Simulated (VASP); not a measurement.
# Mg (Pm-3m) in VASP: single point with PBEsol

Aim: the single point of Mg with PBEsol.

Program: VASP 6.6.1. These are calculated values, not measurements. Logs are shortened: lines on timing, memory, paths and dates and some standing lists are left out, and cuts for length are marked.

## 1. The cell of the first run

It takes space group Pm-3m (No. 221, cubic). The conventional cell has a = 4.446 Å, b = 4.446 Å, c = 4.446 Å, α = 90.00°, β = 90.00°, γ = 90.00°. Within 4.1 Å of Mg (site symmetry 4/mmm) lie 8 Mg at 3.14 Å.

This isn't the form of Mg at room conditions, which is hcp.

## 2. Single point, PBEsol

INCAR

```
SYSTEM = Mg
PREC     = Accurate       ! precision mode
ENCUT    = 600            ! plane-wave cutoff, eV
EDIFF    = 1E-6           ! SCF threshold, eV
ISMEAR   = 1              ! smearing method
SIGMA    = 0.15           ! smearing width, eV
LREAL    = .FALSE.        ! projectors in reciprocal space
LASPH    = .TRUE.         ! aspherical terms in the spheres
NELM     = 120            ! most SCF steps
ALGO     = Normal         ! electronic algorithm
ISIF     = 2              ! what is computed and relaxed
LWAVE    = .FALSE.        ! write WAVECAR
LCHARG   = .FALSE.        ! write CHGCAR
GGA      = PS             ! functional
NBANDS   = 10             ! bands
GGA_COMPAT= .FALSE.
```

KPOINTS

```
regular mesh
0
G
  5 5 5
  0 0 0
```

POSCAR

```
Mg
1.0
    4.4458640800      0.0000000000      0.0000000000
    0.0000000000      4.4458640800      0.0000000000
    0.0000000000      0.0000000000      4.4458640800
Mg
3
Direct
    0.5000000000      0.5000000000      0.0000000000
    0.5000000000      0.0000000000      0.5000000000
    0.0000000000      0.5000000000      0.5000000000
```

Potentials or basis: VASP PAW PBE potentials, release 64 (Mg).

Started as:

```console
cat potpaw_PBE.64/Mg/POTCAR > POTCAR
mpirun -np 1 vasp_std > vasp.out
```

OUTCAR:

```text
SYSTEM = Mg
   PREC = Accurate
   ENCUT = 600
   EDIFF = 1E-6
   ISMEAR = 1
   LREAL = .FALSE.
   LASPH = .TRUE.
   NELM = 120
   ISIF = 2
   GGA = PS

 ion  position               nearest neighbor table
   1  0.500  0.500  0.000-   2 3.14   3 3.14   2 3.14   3 3.14   2 3.14   2 3.14   3 3.14   3 3.14

   2  0.500  0.000  0.500-   1 3.14   3 3.14   1 3.14   1 3.14   3 3.14   1 3.14   3 3.14   3 3.14

   3  0.000  0.500  0.500-   1 3.14   2 3.14   1 3.14   2 3.14   1 3.14   2 3.14   1 3.14   2 3.14

  LATTYP: Found a simple cubic cell.
 ALAT       =     4.4458640800

  Lattice vectors:

 A1 = (   4.4458640800,   0.0000000000,   0.0000000000)
 A2 = (   0.0000000000,   4.4458640800,   0.0000000000)
 A3 = (   0.0000000000,   0.0000000000,   4.4458640800)

Analysis of symmetry for initial positions (statically):
=====================================================================
 Subroutine PRICEL returns:
 Original cell was already a primitive cell.

 Routine SETGRP: Setting up the symmetry group for a
 simple cubic supercell.

 Subroutine GETGRP returns: Found 48 space group operations
 (whereof 48 operations were pure point group operations)
 out of a pool of 48 trial point group operations.

The static configuration has the point symmetry O_h .

Analysis of symmetry for dynamics (positions and initial velocities):
=====================================================================
 Subroutine PRICEL returns:
 Original cell was already a primitive cell.

 Routine SETGRP: Setting up the symmetry group for a
 simple cubic supercell.

 Subroutine GETGRP returns: Found 48 space group operations
 (whereof 48 operations were pure point group operations)
 out of a pool of 48 trial point group operations.

The dynamic configuration has the point symmetry O_h .

 Subroutine INISYM returns: Found 48 space group operations
 (whereof 48 operations are pure point group operations),
 and found     1 'primitive' translations

----------------------------------------------------------------------------------------

                                     Primitive cell

  volume of cell :      87.8756

  direct lattice vectors                    reciprocal lattice vectors
     4.445864080  0.000000000  0.000000000     0.224928154  0.000000000  0.000000000
     0.000000000  4.445864080  0.000000000     0.000000000  0.224928154  0.000000000
     0.000000000  0.000000000  4.445864080     0.000000000  0.000000000  0.224928154

  length of vectors
     4.445864080  4.445864080  4.445864080     0.224928154  0.224928154  0.224928154

  position of ions in fractional coordinates (direct lattice)
     0.500000000  0.500000000  0.000000000
     0.500000000  0.000000000  0.500000000
     0.000000000  0.500000000  0.500000000

  ion indices of the primitive-cell ions
   primitive index   ion index
                 1           1
                 2           2
                 3           3

----------------------------------------------------------------------------------------

 KPOINTS: regular mesh

Automatic generation of k-mesh.
 Grid dimensions read from file:
 generate k-points for:    5    5    5

 Generating k-lattice:

  Cartesian coordinates                     Fractional coordinates (reciprocal lattice)
     0.044985631  0.000000000  0.000000000     0.200000000  0.000000000  0.000000000
     0.000000000  0.044985631  0.000000000     0.000000000  0.200000000  0.000000000
     0.000000000  0.000000000  0.044985631     0.000000000  0.000000000  0.200000000

  Length of vectors
     0.044985631  0.044985631  0.044985631

  Shift w.r.t. Gamma in fractional coordinates (k-lattice)
     0.000000000  0.000000000  0.000000000

 Subroutine IBZKPT returns following result:
 ===========================================

 Found     10 irreducible k-points:

 Following reciprocal coordinates:
            Coordinates               Weight
  0.000000  0.000000  0.000000      1.000000
  0.200000  0.000000  0.000000      6.000000
  0.400000  0.000000  0.000000      6.000000
  0.200000  0.200000  0.000000     12.000000
  0.400000  0.200000  0.000000     24.000000
  0.400000  0.400000  0.000000     12.000000
  0.200000  0.200000  0.200000      8.000000
  0.400000  0.200000  0.200000     24.000000
  0.400000  0.400000  0.200000     24.000000
  0.400000  0.400000  0.400000      8.000000
   k-points           NKPTS =     10   k-points in BZ     NKDIM =     10   number of bands    NBANDS=     10
   number of dos      NEDOS =    301   number of ions     NIONS =      3
   total plane-waves  NPLWV =  46656
   dimension x,y,z NGX =    36 NGY =   36 NGZ =   36
   dimension x,y,z NGXF=    72 NGYF=   72 NGZF=   72
   ions per type =               3
   NGX,Y,Z   is equivalent  to a cutoff of  13.46, 13.46, 13.46 a.u.
   NGXF,Y,Z  is equivalent  to a cutoff of  26.92, 26.92, 26.92 a.u.
 SYSTEM =  Mg
   PREC   = accura    normal or accurate (medium, high low for compatibility)
   ISTART =      0    job   : 0-new  1-cont  2-samecut
   ICHARG =      2    charge: 1-file 2-atom 10-const
   ISPIN  =      1    spin polarized calculation?
   LNONCOLLINEAR =      F non collinear calculations
   LSORBIT =      F    spin-orbit coupling
   LASPH  =      T    aspherical Exc in radial PAW
   ENCUT  =  600.0 eV  44.10 Ry    6.64 a.u.   8.88  8.88  8.88*2*pi/ulx,y,z
   NELM   =    120;   NELMIN=  2; NELMDL= -5     # of ELM steps
   EDIFF  = 0.1E-05   stopping-criterion for ELM
   LREAL  =      F    real-space projection
   EDIFFG = 0.1E-04   stopping-criterion for IOM
   NSW    =      0    number of steps for IOM
   IBRION =     -1    ionic relax: 0-MD 1-quasi-New 2-CG
   NFREE  =      0    steps in history (QN), initial steepest desc. (CG)
   ISIF   =      2    stress and relaxation
   ISYM   =      2    0-nonsym 1-usesym 2-fastsym
   POTIM  = 0.5000    time-step for ionic-motion
   TEBEG  =    0.0;   TEEND  =   0.0 temperature during run
   PSTRESS=    0.0 pullay stress
   NELECT =       6.0000    total number of electrons
   NUPDOWN=      -1.0000    fix difference up-down
   EMIN   =  10.00;   EMAX   =-10.00  energy-range for DOS
   EFERMI =   0.00;   METHOD = LEGACY
   ISMEAR =     1;   SIGMA  =   0.15  broadening in eV -4-tet -1-fermi 0-gaus
   EFERMI_NEDOS =   21; number of points for ismear=-14 and -15
   IALGO  =     38    algorithm
   IMIX   =      4    mixing-type and parameters
     AMIX     =   0.40;   BMIX     =  1.00
     AMIX_MAG =   1.60;   BMIX_MAG =  1.00
  volume/ion in A,a.u.               =      29.29       197.67
  Fermi-wavevector in a.u.,A,eV,Ry     =   0.669118  1.264449  6.091577  0.447718
  Thomas-Fermi vector in A             =   1.744235
   LORBIT       =      0    0 simple, 1 ext, 2 COOP (PROOUT), +10 PAW based schemes
   GGA     = PS    functional components
   LHFCALC =     F    Hartree Fock is set to
   AEXX    =    0.0000 exact exchange contribution
   IVDW    =     0    specifies the selected vdW correction
   LEPSILON=     F    determine dielectric tensor
   LRPA    =     F    only Hartree local field effects (RPA)
 non-spin polarized calculation
 Methfessel and Paxton  Order N= 1 SIGMA  =   0.15
  energy-cutoff  :      600.00
  volume of cell :       87.88
 maximum number of plane-waves:      2947
 NGX is ok and might be reduce to    36
   NGX = 17   NGY = 17   NGZ = 17

 number of electron       6.0000000 magnetization

 Free energy of the ion-electron system (eV)
  ---------------------------------------------------
  ext. energy  EPLUGINS =         0.00000000
  ---------------------------------------------------
  free energy    TOTEN  =        -4.07120008 eV

  energy without entropy =       -4.06997851  energy(sigma->0) =       -4.07079289

 E-fermi :   1.2735     XC(G=0):  -7.7169

 val. band max:        1.1635877339   @ k =   0.4000   0.2000   0.0000
 cond. band min:       1.2807521387   @ k =   0.4000   0.4000   0.2000
 fundamental gap:      0.1171644048
 Fermi energy:         1.2735470299

 k-point     1 :       0.0000    0.0000    0.0000
  band No.  band energies     occupation
      1      -4.7225      2.00000
      2       2.2025     -0.00000
      3       2.2025     -0.00000
      4       2.2025     -0.00000
      5       3.1997     -0.00000
      6       3.1997     -0.00000
      7       3.6742     -0.00000
      8       8.7626      0.00000
      9       8.7626      0.00000
     10       8.7626      0.00000

 k-point     2 :       0.2000    0.0000    0.0000
  band No.  band energies     occupation
      1      -4.4317      2.00000
      2       0.1317      2.00000
      3       2.4567     -0.00000
      4       2.4567     -0.00000
      5       3.4949     -0.00000
      6       3.7372     -0.00000
      7       5.9425      0.00000
      8       6.7450      0.00000
      9       6.7450      0.00000
     10       7.7921      0.00000

 k-point     3 :       0.4000    0.0000    0.0000
  band No.  band energies     occupation
      1      -3.6216      2.00000
      2      -1.8081      2.00000
      3       3.1416     -0.00000
      4       3.1416     -0.00000
      5       4.2812      0.00000
      6       4.3278      0.00000
      7       4.9895      0.00000
      8       4.9895      0.00000
      9       5.9923      0.00000
     10       7.2715      0.00000
[... 66 lines left out ...]
 k-point     9 :       0.4000    0.4000    0.2000
  band No.  band energies     occupation
      1      -2.2288      2.00000
      2      -0.5317      2.00000
      3      -0.4352      2.00000
      4       1.2808      0.91880
      5       2.2552     -0.00000
      6       3.8012     -0.00000
      7       4.0701     -0.00000
      8       6.1068      0.00000
      9       8.0910      0.00000
     10       9.3391      0.00000

 k-point    10 :       0.4000    0.4000    0.4000
  band No.  band energies     occupation
      1      -1.4227      2.00000
      2       0.2831      2.00000
      3       0.3131      2.00000
      4       0.3131      2.00000
      5       1.8687     -0.00000
      6       1.8687     -0.00000
      7       2.3385     -0.00000
      8       4.3514      0.00000
      9      11.3167      0.00000
     10      11.3167      0.00000

------------------------ aborting loop because EDIFF is reached ----------------------------------------

  FORCE on cell =-STRESS in cart. coord.  units (eV):
  Direction    XX          YY          ZZ          XY          YZ          ZX
  --------------------------------------------------------------------------------------
  -------------------------------------------------------------------------------------
  Total       -0.7681437     -0.7681437     -0.7681437      0.0000000      0.0000000     -0.0000000
  in kB      -14.0050446    -14.0050446    -14.0050446      0.0000000      0.0000000     -0.0000000
  external PRESSURE =     -14.0050446 kB  Pullay stress =       0.0000000 kB

 VOLUME and BASIS-vectors are now :
 -----------------------------------------------------------------------------
  energy-cutoff  :      600.00
  volume of cell :       87.88
      direct lattice vectors                 reciprocal lattice vectors
     4.445864080  0.000000000  0.000000000     0.224928154  0.000000000  0.000000000
     0.000000000  4.445864080  0.000000000     0.000000000  0.224928154  0.000000000
     0.000000000  0.000000000  4.445864080     0.000000000  0.000000000  0.224928154

 POSITION                                       TOTAL-FORCE (eV/Angst)
 -----------------------------------------------------------------------------------
      2.22293      2.22293      0.00000         0.000000      0.000000      0.000000
      2.22293      0.00000      2.22293         0.000000      0.000000      0.000000
      0.00000      2.22293      2.22293         0.000000      0.000000      0.000000
 -----------------------------------------------------------------------------------
    total drift:                                0.000000      0.000000      0.000000

  FREE ENERGIE OF THE ION-ELECTRON SYSTEM (eV)
  ---------------------------------------------------
  free  energy   TOTEN  =        -4.0712000767 eV

  energy  without entropy=       -4.0699785066  energy(sigma->0) =       -4.07079289
```

Wall time 20 s (1 thread of Intel Xeon 8259CL, shared host); peak memory 0.2 GiB.

What came out:

```yaml
Free_energy: -4.0712 eV
Pressure: -1.4 GPa
Band_gap_on_the_k_mesh: zero (bands 3 and 4 overlap by 2.83 eV)
```

Caveat: the PAW data sets were made with another functional, which shifts forces and pressure a little.
